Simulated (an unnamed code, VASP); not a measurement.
One calculation of Si, two programs

```xyz
4
Lattice="3.8513 0.0000 0.0000 -1.9256 3.3353 0.0000 0.0000 0.0000 6.3650" Properties=species:S:1:pos:R:3 pbc="T T T"
Si    0.0000    2.2235    0.4006
Si    1.9256    1.1118    3.5831
Si    0.0000    2.2235    2.7820
Si    1.9256    1.1118    5.9645
```

Alike in both runs: functional PBE; k mesh 12 × 12 × 6; occupations gaussian, width 0.02 eV; no spin polarisation.

The unnamed code relaxed the structure, and its values are those at the end. VASP's run is a single point on that final structure, the one shown.

```csv
,VASP,unnamed code
version,VASP 6.6.1,unnamed code
potentials or method,"VASP PAW PBE potentials, release 64 (Si)","scalar-relativistic, plane waves, PAW"
plane-wave cutoff (eV),520,420
valence electrons in the cell,16,16
```

VASP gave:

```
gap on the k mesh at the Fermi level (eV) : 0.45
least direct gap on the mesh (eV)         : 0.99
pressure (GPa)                            : -0.1
```

Question: What did the unnamed code give for the same quantities?

Answer: gap on the k mesh at the Fermi level (eV): 0.45; least direct gap on the mesh (eV): 0.99; pressure (GPa): 0.0.

With one functional, cell and mesh, what is left measures potentials, basis and numerics.

Run times:

|  | unnamed code | VASP |
| --- | --- | --- |
| wall time | 6.5 s | not given |
| run on | 2 threads | 1 core |
| processor | Intel Xeon Platinum 8488C (Sapphire Rapids) | Intel Xeon 6975P-C (Granite Rapids) |
| launch command | `dft run input.yaml --threads 2 --pin off --max-ram 5120MiB --backend cpu --events-out ev --progress --plain --runs-dir out` | `mpirun -np 1 vasp_std > vasp.out` |

Each time is that of a single run on a shared host, so it is rough. The unnamed code's time covers its whole relaxation, of 4 steps. The unnamed code was a development build.
